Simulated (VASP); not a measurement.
The system is YIn.

```
Y In
1.0
     3.81000    0.00000    0.00000
     0.00000    3.81000    0.00000
     0.00000    0.00000    3.81000
Y In
1 1
Direct
  0.50000 0.50000 0.50000
  0.00000 0.00000 0.00000
```

* Program: VASP 6.6.1
* Task: relaxation of cell and atoms
* Functional: LDA
* Potentials or basis: VASP PAW LDA potentials, release 64 (Y_sv, In_d)
* Cutoff: 500 eV
* k mesh: 6 × 6 × 6
* Occupations: methfessel-paxton, width 0.3 eV
* Spin: no spin polarisation

At the start: pressure -6.4 GPa; volume 27.65 Å³/atom.

Task: How do energy, volume and symmetry change on relaxing?

Result: Over 3 steps the energy falls by 69.8 meV/atom and the volume is 24.55 Å³/atom (-11.2 %); space group Pm-3m (No. 221, to 0.1 Å) before and after.

The path:
| step | energy change (eV) | largest force (eV/Å) | pressure (GPa) | volume (Å³) |
| --- | --- | --- | --- | --- |
| 1 | 0.0000 | 0.0000 | -6.43 | 55.31 |
| 2 | -0.1156 | 0.0000 | 3.65 | 46.89 |
| 3 | -0.1397 | 0.0000 | 0.00 | 49.10 |

Final structure:
```
CELL_PARAMETERS angstrom
3.66167 0.00000 0.00000
0.00000 3.66167 0.00000
0.00000 0.00000 3.66167
ATOMIC_POSITIONS crystal
Y 0.50000 0.50000 0.50000
In 0.00000 0.00000 0.00000
```

The LDA cell relaxation behind this (2 atoms in its input) took 40 s on one MPI rank of Intel Xeon (Emerald Rapids). Launch command: `mpirun -np 1 vasp_std > vasp.out`. The host was shared with other jobs.
